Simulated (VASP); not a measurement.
# Mg7Se (Fm-3m) in VASP: notebook

The runs below take Mg7Se through single point, relaxation of cell and atoms, with PBE.

Everything below comes from runs of VASP 6.6.1. Logs are shortened: lines on timing, memory, paths and dates and some standing lists are left out, and cuts for length are marked.

## (1) The cell of the first run

Symmetry: Fm-3m, No. 225, cubic system. The conventional cell has a = 8.948 Å, b = 8.948 Å, c = 8.948 Å, α = 90.00°, β = 90.00°, γ = 90.00°. Within 4.2 Å of Mg (site symmetry mmm) lie 10 Mg at 3.16 Å and 2 Se at 3.16 Å. Mg (site symmetry m-3m) has 12 Mg at 3.16 Å within 4.2 Å. Within 4.2 Å of Se (site symmetry m-3m) lie 12 Mg at 3.16 Å.

The cell was generated, and may not be a known phase.

## (2) Single point, PBE

Input file INCAR:

```
ALGO = Normal
EDIFF = 1E-6
ENCUT = 600
GGA = PE
GGA_COMPAT = False
ISIF = 2
ISMEAR = 0
LASPH = True
LCHARG = False
LREAL = False
LWAVE = False
NBANDS = 20
NELM = 120
PREC = Accurate
SIGMA = 0.1
```

Input file KPOINTS:

```
k-points
0
Gamma
  4 4 4
```

Input file POSCAR:

```
Mg7Se
1.0
    0.0000000000      4.4739238397      4.4739238397
    4.4739238397      0.0000000000      4.4739238397
    4.4739238397      4.4739238397      0.0000000000
Mg Se
7 1
Direct
    0.0000000000      0.0000000000      0.5000000000
    0.5000000000      0.0000000000      0.5000000000
    0.0000000000      0.5000000000      0.5000000000
    0.5000000000      0.5000000000      0.0000000000
    0.0000000000      0.5000000000      0.0000000000
    0.5000000000      0.0000000000      0.0000000000
    0.5000000000      0.5000000000      0.5000000000
    0.0000000000      0.0000000000      0.0000000000
```

Potentials or basis: VASP PAW PBE potentials, release 64 (Mg, Se).

Run with:

```sh
$ cat potpaw_PBE.64/Mg/POTCAR potpaw_PBE.64/Se/POTCAR > POTCAR
$ mpirun -np 1 vasp_std > vasp.out
```

OUTCAR:

```text
EDIFF = 1E-6
   ENCUT = 600
   GGA = PE
   ISIF = 2
   ISMEAR = 0
   LASPH = True
   LREAL = False
   NELM = 120
   PREC = Accurate

 ion  position               nearest neighbor table
   1  0.000  0.000  0.500-   2 3.16   3 3.16   8 3.16   5 3.16   6 3.16   8 3.16   3 3.16   5 3.16
                             7 3.16   2 3.16   6 3.16   7 3.16
   2  0.500  0.000  0.500-   1 3.16   6 3.16   7 3.16   4 3.16   6 3.16   8 3.16   3 3.16   4 3.16
                             7 3.16   1 3.16   3 3.16   8 3.16
   3  0.000  0.500  0.500-   1 3.16   5 3.16   7 3.16   4 3.16   5 3.16   8 3.16   1 3.16   2 3.16
                             8 3.16   2 3.16   4 3.16   7 3.16
   4  0.500  0.500  0.000-   5 3.16   6 3.16   7 3.16   2 3.16   3 3.16   7 3.16   2 3.16   6 3.16
                             8 3.16   3 3.16   5 3.16   8 3.16
   5  0.000  0.500  0.000-   3 3.16   4 3.16   8 3.16   1 3.16   3 3.16   7 3.16   1 3.16   6 3.16
                             8 3.16   4 3.16   6 3.16   7 3.16
   6  0.500  0.000  0.000-   2 3.16   4 3.16   8 3.16   1 3.16   2 3.16   7 3.16   4 3.16   5 3.16
                             7 3.16   1 3.16   5 3.16   8 3.16
   7  0.500  0.500  0.500-   2 3.16   3 3.16   4 3.16   4 3.16   5 3.16   6 3.16   1 3.16   2 3.16
                             6 3.16   1 3.16   3 3.16   5 3.16
   8  0.000  0.000  0.000-   1 3.16   5 3.16   6 3.16   1 3.16   2 3.16   3 3.16   3 3.16   4 3.16
                             5 3.16   2 3.16   4 3.16   6 3.16

  LATTYP: Found a face centered cubic cell.
 ALAT       =     8.9478476794

  Lattice vectors:

 A1 = (   0.0000000000,   4.4739238397,   4.4739238397)
 A2 = (   4.4739238397,   0.0000000000,   4.4739238397)
 A3 = (   4.4739238397,   4.4739238397,   0.0000000000)

Analysis of symmetry for initial positions (statically):
=====================================================================
 Subroutine PRICEL returns:
 Original cell was already a primitive cell.

 Routine SETGRP: Setting up the symmetry group for a
 face centered cubic supercell.

 Subroutine GETGRP returns: Found 48 space group operations
 (whereof 48 operations were pure point group operations)
 out of a pool of 48 trial point group operations.

The static configuration has the point symmetry O_h .

Analysis of symmetry for dynamics (positions and initial velocities):
=====================================================================
 Subroutine PRICEL returns:
 Original cell was already a primitive cell.

 Routine SETGRP: Setting up the symmetry group for a
 face centered cubic supercell.

 Subroutine GETGRP returns: Found 48 space group operations
 (whereof 48 operations were pure point group operations)
 out of a pool of 48 trial point group operations.

The dynamic configuration has the point symmetry O_h .

 Subroutine INISYM returns: Found 48 space group operations
 (whereof 48 operations are pure point group operations),
 and found     1 'primitive' translations

----------------------------------------------------------------------------------------

                                     Primitive cell

  volume of cell :     179.1001

  direct lattice vectors                    reciprocal lattice vectors
     0.000000000  4.473923840  4.473923840    -0.111758720  0.111758720  0.111758720
     4.473923840  0.000000000  4.473923840     0.111758720 -0.111758720  0.111758720
     4.473923840  4.473923840  0.000000000     0.111758720  0.111758720 -0.111758720

  length of vectors
     6.327083771  6.327083771  6.327083771     0.193571781  0.193571781  0.193571781

  position of ions in fractional coordinates (direct lattice)
     0.000000000  0.000000000  0.500000000
     0.500000000  0.000000000  0.500000000
     0.000000000  0.500000000  0.500000000
     0.500000000  0.500000000  0.000000000
     0.000000000  0.500000000  0.000000000
     0.500000000  0.000000000  0.000000000
     0.500000000  0.500000000  0.500000000
     0.000000000  0.000000000  0.000000000

  ion indices of the primitive-cell ions
   primitive index   ion index
                 1           1
                 2           2
                 3           3
                 4           4
                 5           5
                 6           6
                 7           7
                 8           8

----------------------------------------------------------------------------------------

 KPOINTS: k-points

Automatic generation of k-mesh.
 Grid dimensions read from file:
 generate k-points for:    4    4    4

 Generating k-lattice:

  Cartesian coordinates                     Fractional coordinates (reciprocal lattice)
    -0.027939680  0.027939680  0.027939680     0.250000000  0.000000000  0.000000000
     0.027939680 -0.027939680  0.027939680     0.000000000  0.250000000  0.000000000
     0.027939680  0.027939680 -0.027939680     0.000000000  0.000000000  0.250000000

  Length of vectors
     0.048392945  0.048392945  0.048392945

  Shift w.r.t. Gamma in fractional coordinates (k-lattice)
     0.000000000  0.000000000  0.000000000

 Subroutine IBZKPT returns following result:
 ===========================================

 Found      8 irreducible k-points:

 Following reciprocal coordinates:
            Coordinates               Weight
  0.000000  0.000000  0.000000      1.000000
  0.250000  0.000000  0.000000      8.000000
  0.500000  0.000000  0.000000      4.000000
  0.250000  0.250000  0.000000      6.000000
  0.500000  0.250000  0.000000     24.000000
 -0.250000  0.250000  0.000000     12.000000
  0.500000  0.500000  0.000000      3.000000
 -0.250000  0.500000  0.250000      6.000000
   k-points           NKPTS =      8   k-points in BZ     NKDIM =      8   number of bands    NBANDS=     20
   number of dos      NEDOS =    301   number of ions     NIONS =      8
   total plane-waves  NPLWV = 157464
   dimension x,y,z NGX =    54 NGY =   54 NGZ =   54
   dimension x,y,z NGXF=   108 NGYF=  108 NGZF=  108
   ions per type =               7   1
   NGX,Y,Z   is equivalent  to a cutoff of  14.19, 14.19, 14.19 a.u.
   NGXF,Y,Z  is equivalent  to a cutoff of  28.38, 28.38, 28.38 a.u.
 SYSTEM =  unknown system
   PREC   = accura    normal or accurate (medium, high low for compatibility)
   ISTART =      0    job   : 0-new  1-cont  2-samecut
   ICHARG =      2    charge: 1-file 2-atom 10-const
   ISPIN  =      1    spin polarized calculation?
   LNONCOLLINEAR =      F non collinear calculations
   LSORBIT =      F    spin-orbit coupling
   LASPH  =      T    aspherical Exc in radial PAW
   ENCUT  =  600.0 eV  44.10 Ry    6.64 a.u.  12.64 12.64 12.64*2*pi/ulx,y,z
   NELM   =    120;   NELMIN=  2; NELMDL= -5     # of ELM steps
   EDIFF  = 0.1E-05   stopping-criterion for ELM
   LREAL  =      F    real-space projection
   EDIFFG = 0.1E-04   stopping-criterion for IOM
   NSW    =      0    number of steps for IOM
   IBRION =     -1    ionic relax: 0-MD 1-quasi-New 2-CG
   NFREE  =      0    steps in history (QN), initial steepest desc. (CG)
   ISIF   =      2    stress and relaxation
   ISYM   =      2    0-nonsym 1-usesym 2-fastsym
   POTIM  = 0.5000    time-step for ionic-motion
   TEBEG  =    0.0;   TEEND  =   0.0 temperature during run
   PSTRESS=    0.0 pullay stress
   NELECT =      20.0000    total number of electrons
   NUPDOWN=      -1.0000    fix difference up-down
   EMIN   =  10.00;   EMAX   =-10.00  energy-range for DOS
   EFERMI =   0.00;   METHOD = LEGACY
   ISMEAR =     0;   SIGMA  =   0.10  broadening in eV -4-tet -1-fermi 0-gaus
   EFERMI_NEDOS =   21; number of points for ismear=-14 and -15
   IALGO  =     38    algorithm
   IMIX   =      4    mixing-type and parameters
     AMIX     =   0.40;   BMIX     =  1.00
     AMIX_MAG =   1.60;   BMIX_MAG =  1.00
  volume/ion in A,a.u.               =      22.39       151.08
  Fermi-wavevector in a.u.,A,eV,Ry     =   0.788351  1.489767  8.455982  0.621497
  Thomas-Fermi vector in A             =   1.893275
   LORBIT       =      0    0 simple, 1 ext, 2 COOP (PROOUT), +10 PAW based schemes
   GGA     = PE    functional components
   LHFCALC =     F    Hartree Fock is set to
   AEXX    =    0.0000 exact exchange contribution
   IVDW    =     0    specifies the selected vdW correction
   LEPSILON=     F    determine dielectric tensor
   LRPA    =     F    only Hartree local field effects (RPA)
 non-spin polarized calculation
 Gauss-broadening in eV      SIGMA  =   0.10
  energy-cutoff  :      600.00
  volume of cell :      179.10
 maximum number of plane-waves:      6008
 NGX is ok and might be reduce to    54

 number of electron      20.0000000 magnetization

 Free energy of the ion-electron system (eV)
  ---------------------------------------------------
  ext. energy  EPLUGINS =         0.00000000
  ---------------------------------------------------
  free energy    TOTEN  =       -15.25398058 eV

  energy without entropy =      -15.23329585  energy(sigma->0) =      -15.24363821

 E-fermi :   3.1659     XC(G=0):  -8.7341

 val. band max:        3.0424762627   @ k =   0.5000   0.0000   0.0000
 cond. band min:       3.1974234652   @ k =   0.5000   0.2500   0.0000
 fundamental gap:      0.1549472025
 Fermi energy:         3.1659123424

 k-point     1 :       0.0000    0.0000    0.0000
  band No.  band energies     occupation
      1     -10.1080      2.00000
      2      -2.9166      2.00000
      3      -0.9134      2.00000
      4      -0.9134      2.00000
      5      -0.9134      2.00000
      6       1.2909      2.00000
[... 12 lines left out ...]
     19       8.8640      0.00000
     20       9.1184      0.00000

 k-point     2 :       0.2500    0.0000    0.0000
  band No.  band energies     occupation
      1     -10.0890      2.00000
      2      -2.9641      2.00000
      3      -1.0426      2.00000
      4      -1.0010      2.00000
      5      -1.0010      2.00000
      6       0.6657      2.00000
[... 12 lines left out ...]
     19       8.0664      0.00000
     20       8.0664      0.00000

 k-point     3 :       0.5000    0.0000    0.0000
  band No.  band energies     occupation
      1     -10.0698      2.00000
      2      -2.9807      2.00000
      3      -1.3889      2.00000
      4      -1.0714      2.00000
      5      -1.0714      2.00000
      6       0.6813      2.00000
[... 12 lines left out ...]
     19       8.1248      0.00000
     20       8.1999      0.00000

 k-point     4 :       0.2500    0.2500    0.0000
  band No.  band energies     occupation
      1     -10.0829      2.00000
      2      -2.9168      2.00000
      3      -1.2633      2.00000
      4      -1.2633      2.00000
      5      -0.5501      2.00000
      6       0.1614      2.00000
[... 12 lines left out ...]
     19       8.2663      0.00000
     20       8.4024      0.00000

 k-point     5 :       0.5000    0.2500    0.0000
  band No.  band energies     occupation
      1     -10.0639      2.00000
      2      -2.7602      2.00000
      3      -1.9542      2.00000
      4      -1.3348      2.00000
      5      -0.6782      2.00000
      6       0.3550      2.00000
[... 12 lines left out ...]
     19       7.6286      0.00000
     20       7.7928      0.00000

 k-point     6 :      -0.2500    0.2500    0.0000
  band No.  band energies     occupation
      1     -10.0701      2.00000
      2      -2.8422      2.00000
      3      -1.9121      2.00000
      4      -1.0977      2.00000
      5      -0.4384      2.00000
      6       0.2129      2.00000
[... 12 lines left out ...]
     19       7.2446      0.00000
     20       7.4860      0.00000

 k-point     7 :       0.5000    0.5000    0.0000
  band No.  band energies     occupation
      1     -10.0579      2.00000
      2      -2.6867      2.00000
      3      -1.5317      2.00000
      4      -1.5317      2.00000
      5      -1.3726      2.00000
      6      -0.2877      2.00000
[... 12 lines left out ...]
     19       6.7732      0.00000
     20       6.7732      0.00000

 k-point     8 :      -0.2500    0.5000    0.2500
  band No.  band energies     occupation
      1     -10.0577      2.00000
      2      -2.2875      2.00000
      3      -2.2875      2.00000
      4      -2.0282      2.00000
      5      -0.0484      2.00000
      6       0.4148      2.00000
[... 12 lines left out ...]
     19       7.3882      0.00000
     20       7.7175      0.00000

------------------------ aborting loop because EDIFF is reached ----------------------------------------

  FORCE on cell =-STRESS in cart. coord.  units (eV):
  Direction    XX          YY          ZZ          XY          YZ          ZX
  --------------------------------------------------------------------------------------
  -------------------------------------------------------------------------------------
  Total       -0.2370635     -0.2370635     -0.2370635      0.0000000      0.0000000      0.0000000
  in kB       -2.1207014     -2.1207014     -2.1207014      0.0000000      0.0000000      0.0000000
  external PRESSURE =      -2.1207014 kB  Pullay stress =       0.0000000 kB

 VOLUME and BASIS-vectors are now :
 -----------------------------------------------------------------------------
  energy-cutoff  :      600.00
  volume of cell :      179.10
      direct lattice vectors                 reciprocal lattice vectors
     0.000000000  4.473923840  4.473923840    -0.111758720  0.111758720  0.111758720
     4.473923840  0.000000000  4.473923840     0.111758720 -0.111758720  0.111758720
     4.473923840  4.473923840  0.000000000     0.111758720  0.111758720 -0.111758720

 POSITION                                       TOTAL-FORCE (eV/Angst)
 -----------------------------------------------------------------------------------
      2.23696      2.23696      0.00000         0.000000     -0.000000     -0.000000
      2.23696      4.47392      2.23696         0.000000     -0.000000      0.000000
      4.47392      2.23696      2.23696        -0.000000      0.000000     -0.000000
      2.23696      2.23696      4.47392         0.000000     -0.000000     -0.000000
      2.23696      0.00000      2.23696         0.000000     -0.000000      0.000000
      0.00000      2.23696      2.23696        -0.000000      0.000000      0.000000
      4.47392      4.47392      4.47392         0.000000      0.000000      0.000000
      0.00000      0.00000      0.00000         0.000000      0.000000      0.000000
 -----------------------------------------------------------------------------------
    total drift:                               -0.000000      0.000000      0.000000

  FREE ENERGIE OF THE ION-ELECTRON SYSTEM (eV)
  ---------------------------------------------------
  free  energy   TOTEN  =       -15.2539805808 eV

  energy  without entropy=      -15.2332958455  energy(sigma->0) =      -15.24363821
```

Run time: 58 s. Hardware: 1 thread of Intel Xeon 8481C, shared host; peak memory 0.39 GiB.

Results:

```
Free energy            : -15.2540 eV
Pressure               : -0.2 GPa
Band gap on the k mesh : zero (bands 10 and 11 overlap by 1.37 eV)
```

Levels at points of the mesh, in eV from the Fermi level:
| k point | band 7 | band 8 | band 9 | band 10 | band 11 | band 12 | band 13 | band 14 |
| --- | --- | --- | --- | --- | --- | --- | --- | --- |
| (0.00, 0.00, 0.00) | -1.40 | -1.40 | -1.40 | -0.87 | -0.87 | -0.87 | 0.04 | 0.72 |
| (0.50, 0.00, 0.00) | -2.06 | -2.06 | -1.54 | -0.12 | 0.56 | 0.56 | 1.44 | 1.44 |
| (0.50, 0.50, 0.00) | -1.63 | -0.92 | -0.92 | -0.49 | 1.34 | 1.34 | 1.89 | 2.25 |

## (3) Relaxation of cell and atoms, PBE

This run uses another cell than the first one, of 17.48 Å³/atom.

Input file INCAR:

```
PREC = Accurate ; ENCUT = 600
EDIFF = 1E-7 ; ISMEAR = 0
SIGMA = 0.2 ; LREAL = F
LASPH = T ; NELM = 120
ALGO = Normal ; ISIF = 3
LWAVE = F ; LCHARG = F
GGA = PE ; IBRION = 2
NSW = 36 ; EDIFFG = -0.08
GGA_COMPAT = F ; NELMIN = 4
```

Input file KPOINTS:

```
Automatic mesh
0
Gamma
  4 4 4
```

Input file POSCAR:

```
Mg7Se
1.0
    0.0000000000      4.1200000000      4.1200000000
    4.1200000000      0.0000000000      4.1200000000
    4.1200000000      4.1200000000      0.0000000000
Mg Se
7 1
Direct
    0.0000000000      0.0000000000      0.5000000000
    0.5000000000      0.5000000000      0.0000000000
    0.0000000000      0.5000000000      0.0000000000
    0.5000000000      0.0000000000      0.0000000000
    0.5000000000      0.5000000000      0.5000000000
    0.0000000000      0.5000000000      0.5000000000
    0.5000000000      0.0000000000      0.5000000000
    0.0000000000      0.0000000000      0.0000000000
```

Potentials or basis: VASP PAW PBE potentials, release 64 (Mg, Se).

Run with:

```sh
$ cat potpaw_PBE.64/Mg/POTCAR potpaw_PBE.64/Se/POTCAR > POTCAR
$ mpirun -np 1 vasp_std > vasp.out
```

It took 52 s on 1 thread of Intel Xeon (Emerald Rapids), shared host; peak memory 0.34 GiB.

Results (log left out):

```yaml
Free_energy: -15.2758 eV
Relaxed_volume: 22.11 Å³/atom
Relaxed_cell: a = 6.301 Å, b = 6.301 Å, c = 6.301 Å, α = 60.00°, β = 60.00°, γ = 60.00°
Space_group_after_relaxing_to_0.1_Å: Fm-3m (No. 225)
Energy_gained_by_relaxing: 189.7 meV/atom
Ionic_steps: 2
Pressure_after_relaxing: 0.3 GPa
Band_gap_on_the_k_mesh: zero (bands 10 and 11 overlap by 1.38 eV)
```

Step by step:
| step | energy change (eV) | largest force (eV/Å) | pressure (GPa) | volume (Å³) |
| --- | --- | --- | --- | --- |
| 1 | 0.0000 | 0.0000 | 15.47 | 139.87 |
| 2 | -1.5173 | 0.0000 | 0.28 | 176.90 |

Final structure:
```xyz
8
Lattice="0.0000 4.4556 4.4556 4.4556 0.0000 4.4556 4.4556 4.4556 0.0000" Properties=species:S:1:pos:R:3 pbc="T T T"
Mg    2.2278    2.2278    0.0000
Mg    2.2278    2.2278    4.4556
Mg    6.6833    8.9111    6.6833
Mg    4.4556    2.2278    6.6833
Mg    4.4556    4.4556    4.4556
Mg    4.4556    6.6833    6.6833
Mg    6.6833    4.4556    6.6833
Se    4.4556    0.0000    4.4556
```

Levels at points of the mesh, in eV from the Fermi level:
```
           k point  band 8  band 9  band 10  band 11  band 12  band 13
(0.00, 0.00, 0.00)   -1.38   -1.38    -0.86    -0.86    -0.86     0.07
(0.50, 0.00, 0.00)   -2.06   -1.54    -0.11     0.59     0.59     1.46
(0.50, 0.50, 0.00)   -0.91   -0.91    -0.46     1.36     1.36     1.90
```

Caveat: the volume moved by over 15 % at a fixed basis, so the end points are rough.

The gap in the log of VASP goes by the Fermi energy; the results here count the filled bands.